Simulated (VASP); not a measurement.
Sm3Ta:

```
Sm Ta
1.0
     5.99833    0.00000    0.00000
     0.00000    5.99833    0.00000
     0.00000    0.00000    5.99833
Sm Ta
6 2
Direct
  0.25000 0.00000 0.50000
  0.75000 0.00000 0.50000
  0.00000 0.50000 0.25000
  0.00000 0.50000 0.75000
  0.50000 0.75000 0.00000
  0.50000 0.25000 0.00000
  0.00000 0.00000 0.00000
  0.50000 0.50000 0.50000
```

The cell was generated, and may not be a known phase.

* Program: VASP 6.6.1
* Task: relaxation of cell and atoms
* Functional: PBE
* Potentials or basis: VASP PAW PBE potentials, release 64 (Sm_3, Ta_pv), 4f in core
* Cutoff: 500 eV
* k mesh: 3 × 3 × 3
* Occupations: gaussian, width 0.2 eV
* Spin: no spin polarisation

At the start: pressure 3.0 GPa; volume 26.98 Å³/atom.

**Question.** Where does the relaxation end?

**Answer.** Over 3 steps the energy falls by 14.1 meV/atom and the volume is 28.52 Å³/atom (+5.7 %); space group Pm-3n (No. 223, to 0.1 Å) before and after.

Step by step:
| step | energy change (eV) | largest force (eV/Å) | pressure (GPa) | volume (Å³) |
| --- | --- | --- | --- | --- |
| 1 | 0.0000 | 0.0000 | 3.01 | 215.82 |
| 2 | -0.1022 | 0.0000 | -0.83 | 232.07 |
| 3 | -0.1125 | 0.0000 | 0.00 | 228.15 |

Final structure:
```xyz
8
Lattice="6.1105 0.0000 0.0000 0.0000 6.1105 0.0000 0.0000 0.0000 6.1105" Properties=species:S:1:pos:R:3 pbc="T T T"
Sm    1.5276    0.0000    3.0552
Sm    4.5829    0.0000    3.0552
Sm    0.0000    3.0552    1.5276
Sm    0.0000    3.0552    4.5829
Sm    3.0552    4.5829    0.0000
Sm    3.0552    1.5276    0.0000
Ta    0.0000    0.0000    0.0000
Ta    3.0552    3.0552    3.0552
```

The PBE cell relaxation behind this (8 atoms in its input) needed 75 s on one MPI rank of Intel Xeon 6975P-C (Granite Rapids). Command: `mpirun -np 1 vasp_std > vasp.out`. The host was shared, so the time is rough.
